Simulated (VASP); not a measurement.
# As3Se2 (P6_3/mmc) in VASP: single point with PBE

Aim: the single point of As3Se2 with PBE.

All numbers are computed with VASP 6.6.1; they aren't measurements. Logs are shortened: lines on timing, memory, paths and dates and some standing lists are left out, and cuts for length are marked.

## Step 1: The cell of the first run

The structure is hexagonal, space group P6_3/mmc (No. 194). The conventional cell has a = 4.648 Å, b = 4.648 Å, c = 12.308 Å, α = 90.00°, β = 90.00°, γ = 120.00°. Within 3.6 Å of As (site symmetry 3m) lie 4 Se at 2.71 to 2.87 Å and 4 As at 2.91 to 3.05 Å. As (site symmetry -6m2) has 6 As at 3.05 Å and 6 Se at 3.25 Å within 4.0 Å. Se (site symmetry 3m) has 7 As at 2.71 to 3.25 Å and 4 Se at 3.66 Å within 3.7 Å.

The cell was generated, and may not be a known phase.

## Step 2: Single point, PBE

The input, INCAR:

```
SYSTEM = As3Se2
  PREC = Accurate
  ENCUT = 500
  EDIFF = 1E-6
  ISMEAR = 0
  SIGMA = 0.2
  LREAL = .False.
  LASPH = .True.
  NELM = 120
  ALGO = Normal
  ISIF = 2
  LWAVE = .False.
  LCHARG = .True.
  GGA = PE
  LELF = .True.
  LVHAR = .True.
  NBANDS = 38
  GGA_COMPAT = .False.
```

The input, KPOINTS:

```
regular mesh
0
Gamma
  4 4 2
  0 0 0
```

The input, POSCAR:

```
As3Se2
1.0
    4.6475732002      0.0000000030      0.0000000000
   -2.3237866027      4.0249164558      0.0000000000
    0.0000000000      0.0000000000     12.3084781252
As Se
6 4
Direct
    0.6666666667      0.3333333333      0.1319147523
    0.3333333333      0.6666666667      0.8680852477
    0.6666666667      0.3333333333      0.3680852477
    0.3333333333      0.6666666667      0.6319147523
    0.0000000000      0.0000000000      0.2500000000
    0.0000000000      0.0000000000      0.7500000000
    0.3333333333      0.6666666667      0.1011260770
    0.6666666667      0.3333333333      0.6011260770
    0.3333333333      0.6666666667      0.3988739230
    0.6666666667      0.3333333333      0.8988739230
```

Potentials or basis: VASP PAW PBE potentials, release 64 (As, Se).

Started as:

```
> cat potpaw_PBE.64/As/POTCAR potpaw_PBE.64/Se/POTCAR > POTCAR
> mpirun -np 1 vasp_std > vasp.out
```

OUTCAR:

```text
SYSTEM = As3Se2
   PREC = Accurate
   ENCUT = 500
   EDIFF = 1E-6
   ISMEAR = 0
   LREAL = .False.
   LASPH = .True.
   NELM = 120
   ISIF = 2
   GGA = PE

 ion  position               nearest neighbor table
   1  0.667  0.333  0.132-   7 2.71   7 2.71   7 2.71   3 2.91
   2  0.333  0.667  0.868-  10 2.71  10 2.71  10 2.71   4 2.91
   3  0.667  0.333  0.368-   9 2.71   9 2.71   9 2.71   1 2.91
   4  0.333  0.667  0.632-   8 2.71   8 2.71   8 2.71   2 2.91
   5  0.000  0.000  0.250-
   6  0.000  0.000  0.750-
   7  0.333  0.667  0.101-   1 2.71   1 2.71   1 2.71
   8  0.667  0.333  0.601-   4 2.71   4 2.71   4 2.71
   9  0.333  0.667  0.399-   3 2.71   3 2.71   3 2.71
  10  0.667  0.333  0.899-   2 2.71   2 2.71   2 2.71

  LATTYP: Found a hexagonal cell.
 ALAT       =     4.6475732002
 C/A-ratio  =     2.6483667056

  Lattice vectors:

 A1 = (   4.6475732002,   0.0000000030,   0.0000000000)
 A2 = (  -2.3237866027,   4.0249164558,   0.0000000000)
 A3 = (   0.0000000000,   0.0000000000,  12.3084781252)

Analysis of symmetry for initial positions (statically):
=====================================================================
 Subroutine PRICEL returns:
 Original cell was already a primitive cell.

 Routine SETGRP: Setting up the symmetry group for a
 hexagonal supercell.

 Subroutine GETGRP returns: Found 24 space group operations
 (whereof 12 operations were pure point group operations)
 out of a pool of 24 trial point group operations.

The static configuration has the point symmetry D_3d.
 The point group associated with its full space group is D_6h.

Analysis of symmetry for dynamics (positions and initial velocities):
=====================================================================
 Subroutine PRICEL returns:
 Original cell was already a primitive cell.

 Routine SETGRP: Setting up the symmetry group for a
 hexagonal supercell.

 Subroutine GETGRP returns: Found 24 space group operations
 (whereof 12 operations were pure point group operations)
 out of a pool of 24 trial point group operations.

The dynamic configuration has the point symmetry D_3d.
 The point group associated with its full space group is D_6h.

 Subroutine INISYM returns: Found 24 space group operations
 (whereof 12 operations are pure point group operations),
 and found     1 'primitive' translations

----------------------------------------------------------------------------------------

                                     Primitive cell

  volume of cell :     230.2435

  direct lattice vectors                    reciprocal lattice vectors
     4.647573200  0.000000003  0.000000000     0.215166057  0.124226181  0.000000000
    -2.323786603  4.024916456  0.000000000    -0.000000000  0.248452362  0.000000000
     0.000000000  0.000000000 12.308478125     0.000000000  0.000000000  0.081244813

  length of vectors
     4.647573200  4.647573200 12.308478125     0.248452362  0.248452362  0.081244813

  position of ions in fractional coordinates (direct lattice)
     0.666666667  0.333333333  0.131914752
     0.333333333  0.666666667  0.868085248
     0.666666667  0.333333333  0.368085248
     0.333333333  0.666666667  0.631914752
     0.000000000  0.000000000  0.250000000
     0.000000000  0.000000000  0.750000000
     0.333333333  0.666666667  0.101126077
     0.666666667  0.333333333  0.601126077
     0.333333333  0.666666667  0.398873923
     0.666666667  0.333333333  0.898873923

  ion indices of the primitive-cell ions
   primitive index   ion index
                 1           1
                 2           2
                 3           3
                 4           4
                 5           5
                 6           6
                 7           7
                 8           8
                 9           9
                10          10

----------------------------------------------------------------------------------------

 KPOINTS: regular mesh

Automatic generation of k-mesh.
 Grid dimensions read from file:
 generate k-points for:    4    4    2

 Generating k-lattice:

  Cartesian coordinates                     Fractional coordinates (reciprocal lattice)
     0.053791514  0.031056545  0.000000000     0.250000000  0.000000000  0.000000000
    -0.000000000  0.062113090  0.000000000     0.000000000  0.250000000  0.000000000
     0.000000000  0.000000000  0.040622406     0.000000000  0.000000000  0.500000000

  Length of vectors
     0.062113090  0.062113090  0.040622406

  Shift w.r.t. Gamma in fractional coordinates (k-lattice)
     0.000000000  0.000000000  0.000000000

 Subroutine IBZKPT returns following result:
 ===========================================

 Found      8 irreducible k-points:

 Following reciprocal coordinates:
            Coordinates               Weight
  0.000000  0.000000  0.000000      1.000000
  0.250000  0.000000  0.000000      6.000000
  0.500000  0.000000  0.000000      3.000000
  0.250000  0.250000  0.000000      6.000000
  0.000000  0.000000  0.500000      1.000000
  0.250000  0.000000  0.500000      6.000000
  0.500000  0.000000  0.500000      3.000000
  0.250000  0.250000  0.500000      6.000000
   k-points           NKPTS =      8   k-points in BZ     NKDIM =      8   number of bands    NBANDS=     38
   number of dos      NEDOS =    301   number of ions     NIONS =     10
   total plane-waves  NPLWV = 116640
   dimension x,y,z NGX =    36 NGY =   36 NGZ =   90
   dimension x,y,z NGXF=    72 NGYF=   72 NGZF=  180
   ions per type =               6   4
   NGX,Y,Z   is equivalent  to a cutoff of  12.88, 12.88, 12.16 a.u.
   NGXF,Y,Z  is equivalent  to a cutoff of  25.75, 25.75, 24.31 a.u.
 SYSTEM =  As3Se2
   PREC   = accura    normal or accurate (medium, high low for compatibility)
   ISTART =      0    job   : 0-new  1-cont  2-samecut
   ICHARG =      2    charge: 1-file 2-atom 10-const
   ISPIN  =      1    spin polarized calculation?
   LNONCOLLINEAR =      F non collinear calculations
   LSORBIT =      F    spin-orbit coupling
   LASPH  =      T    aspherical Exc in radial PAW
   ENCUT  =  500.0 eV  36.75 Ry    6.06 a.u.   8.47  8.47 22.44*2*pi/ulx,y,z
   NELM   =    120;   NELMIN=  2; NELMDL= -5     # of ELM steps
   EDIFF  = 0.1E-05   stopping-criterion for ELM
   LREAL  =      F    real-space projection
   EDIFFG = 0.1E-04   stopping-criterion for IOM
   NSW    =      0    number of steps for IOM
   IBRION =     -1    ionic relax: 0-MD 1-quasi-New 2-CG
   NFREE  =      0    steps in history (QN), initial steepest desc. (CG)
   ISIF   =      2    stress and relaxation
   ISYM   =      2    0-nonsym 1-usesym 2-fastsym
   POTIM  = 0.5000    time-step for ionic-motion
   TEBEG  =    0.0;   TEEND  =   0.0 temperature during run
   PSTRESS=    0.0 pullay stress
   NELECT =      54.0000    total number of electrons
   NUPDOWN=      -1.0000    fix difference up-down
   EMIN   =  10.00;   EMAX   =-10.00  energy-range for DOS
   EFERMI =   0.00;   METHOD = LEGACY
   ISMEAR =     0;   SIGMA  =   0.20  broadening in eV -4-tet -1-fermi 0-gaus
   EFERMI_NEDOS =   21; number of points for ismear=-14 and -15
   IALGO  =     38    algorithm
   IMIX   =      4    mixing-type and parameters
     AMIX     =   0.40;   BMIX     =  1.00
     AMIX_MAG =   1.60;   BMIX_MAG =  1.00
  volume/ion in A,a.u.               =      23.02       155.38
  Fermi-wavevector in a.u.,A,eV,Ry     =   1.009587  1.907842 13.867945  1.019265
  Thomas-Fermi vector in A             =   2.142524
   LORBIT       =      0    0 simple, 1 ext, 2 COOP (PROOUT), +10 PAW based schemes
   GGA     = PE    functional components
   LHFCALC =     F    Hartree Fock is set to
   AEXX    =    0.0000 exact exchange contribution
   IVDW    =     0    specifies the selected vdW correction
   LEPSILON=     F    determine dielectric tensor
   LRPA    =     F    only Hartree local field effects (RPA)
 non-spin polarized calculation
 Gauss-broadening in eV      SIGMA  =   0.20
  energy-cutoff  :      500.00
  volume of cell :      230.24
 maximum number of plane-waves:      5948
 NGX is ok and might be reduce to    36

 number of electron      53.9999998 magnetization

 Free energy of the ion-electron system (eV)
  ---------------------------------------------------
  ext. energy  EPLUGINS =         0.00000000
  ---------------------------------------------------
  free energy    TOTEN  =       -38.53598819 eV

  energy without entropy =      -38.39430447  energy(sigma->0) =      -38.46514633

 E-fermi :   4.4229     XC(G=0):  -9.7228

 val. band max:        4.4074400919   @ k =   0.2500   0.2500   0.0000
 cond. band min:       4.4380316221   @ k =   0.0000   0.0000   0.0000
 fundamental gap:      0.0305915302
 Fermi energy:         4.4228537150

 k-point     1 :       0.0000    0.0000    0.0000
  band No.  band energies     occupation
      1     -10.6172      2.00000
      2     -10.0170      2.00000
      3      -9.8573      2.00000
      4      -8.9063      2.00000
      5      -6.1757      2.00000
      6      -6.1375      2.00000
[... 30 lines left out ...]
     37       6.9422      0.00000
     38       7.7869      0.00000

 k-point     2 :       0.2500    0.0000    0.0000
  band No.  band energies     occupation
      1     -10.1973      2.00000
      2      -9.6698      2.00000
      3      -9.4333      2.00000
      4      -8.6593      2.00000
      5      -6.8424      2.00000
      6      -6.3310      2.00000
[... 30 lines left out ...]
     37       6.9620      0.00000
     38       7.7076      0.00000

 k-point     3 :       0.5000    0.0000    0.0000
  band No.  band energies     occupation
      1      -9.4189      2.00000
      2      -9.0900      2.00000
      3      -8.8415      2.00000
      4      -8.5074      2.00000
      5      -7.6213      2.00000
      6      -7.2861      2.00000
[... 30 lines left out ...]
     37       7.6434      0.00000
     38       7.8853      0.00000

 k-point     4 :       0.2500    0.2500    0.0000
  band No.  band energies     occupation
      1      -9.4784      2.00000
      2      -9.1046      2.00000
      3      -8.8586      2.00000
      4      -8.5005      2.00000
      5      -7.4920      2.00000
      6      -6.8457      2.00000
[... 30 lines left out ...]
     37       7.7935      0.00000
     38       7.8230      0.00000

 k-point     5 :       0.0000    0.0000    0.5000
  band No.  band energies     occupation
      1     -10.4409      2.00000
      2     -10.4409      2.00000
      3      -9.2715      2.00000
      4      -9.2715      2.00000
      5      -6.1499      2.00000
      6      -6.1499      2.00000
[... 30 lines left out ...]
     37       7.4988      0.00000
     38       7.4991      0.00000

 k-point     6 :       0.2500    0.0000    0.5000
  band No.  band energies     occupation
      1     -10.0314      2.00000
      2     -10.0314      2.00000
      3      -8.9524      2.00000
      4      -8.9524      2.00000
      5      -6.6657      2.00000
      6      -6.6657      2.00000
[... 30 lines left out ...]
     37       7.2402      0.00000
     38       7.2402      0.00000

 k-point     7 :       0.5000    0.0000    0.5000
  band No.  band energies     occupation
      1      -9.2973      2.00000
      2      -9.2973      2.00000
      3      -8.6417      2.00000
      4      -8.6417      2.00000
      5      -7.4390      2.00000
      6      -7.4390      2.00000
[... 30 lines left out ...]
     37       7.8110      0.00000
     38       7.8240      0.00000

 k-point     8 :       0.2500    0.2500    0.5000
  band No.  band energies     occupation
      1      -9.3456      2.00000
      2      -9.3456      2.00000
      3      -8.6289      2.00000
      4      -8.6289      2.00000
      5      -7.2259      2.00000
      6      -7.2259      2.00000
[... 30 lines left out ...]
     37       7.9287      0.00000
     38       7.9288      0.00000

------------------------ aborting loop because EDIFF is reached ----------------------------------------

  FORCE on cell =-STRESS in cart. coord.  units (eV):
  Direction    XX          YY          ZZ          XY          YZ          ZX
  --------------------------------------------------------------------------------------
  -------------------------------------------------------------------------------------
  Total       -0.1798847     -0.1798847      1.0508280      0.0000000     -0.0000000      0.0000000
  in kB       -1.2517489     -1.2517489      7.3123128      0.0000000     -0.0000000      0.0000000
  external PRESSURE =       1.6029383 kB  Pullay stress =       0.0000000 kB

 VOLUME and BASIS-vectors are now :
 -----------------------------------------------------------------------------
  energy-cutoff  :      500.00
  volume of cell :      230.24
      direct lattice vectors                 reciprocal lattice vectors
     4.647573200  0.000000003  0.000000000     0.215166057  0.124226181  0.000000000
    -2.323786603  4.024916456  0.000000000    -0.000000000  0.248452362  0.000000000
     0.000000000  0.000000000 12.308478125     0.000000000  0.000000000  0.081244813

 POSITION                                       TOTAL-FORCE (eV/Angst)
 -----------------------------------------------------------------------------------
      2.32379      1.34164      1.62367         0.000000     -0.000000      0.035998
     -0.00000      2.68328     10.68481        -0.000000      0.000000     -0.035998
      2.32379      1.34164      4.53057         0.000000      0.000000     -0.035998
     -0.00000      2.68328      7.77791        -0.000000      0.000000      0.035998
      0.00000      0.00000      3.07712         0.000000     -0.000000     -0.000000
      0.00000      0.00000      9.23136        -0.000000     -0.000000     -0.000000
     -0.00000      2.68328      1.24471        -0.000000      0.000000      0.077984
      2.32379      1.34164      7.39895         0.000000     -0.000000      0.077984
     -0.00000      2.68328      4.90953        -0.000000      0.000000     -0.077984
      2.32379      1.34164     11.06377         0.000000     -0.000000     -0.077984
 -----------------------------------------------------------------------------------
    total drift:                               -0.000000      0.000000     -0.000000

  FREE ENERGIE OF THE ION-ELECTRON SYSTEM (eV)
  ---------------------------------------------------
  free  energy   TOTEN  =       -38.5359881887 eV

  energy  without entropy=      -38.3943044718  energy(sigma->0) =      -38.46514633
```

Wall time 84 s (1 thread of Intel Xeon 8481C, shared host); peak memory 0.35 GiB.

Results:

| Item | Value |
| --- | --- |
| Free energy | -38.5360 eV |
| Pressure | 0.2 GPa |
| Largest force | 0.078 eV/Å |
| Band gap on the k mesh | zero (bands 27 and 28 overlap by 1.76 eV) |

Forces in eV/Å, atoms in the order of the input:
```
As   0.000  0.000  0.036
As   0.000  0.000 -0.036
As   0.000  0.000 -0.036
As   0.000  0.000  0.036
As   0.000  0.000  0.000
As   0.000  0.000  0.000
Se   0.000  0.000  0.078
Se   0.000  0.000  0.078
Se   0.000  0.000 -0.078
Se   0.000  0.000 -0.078
```

Caveat: the k points lie up to 0.39 Å⁻¹ apart, too coarse for converged energies and pressures of a metal.

The gap in the log of VASP goes by the Fermi energy; the results here count the filled bands.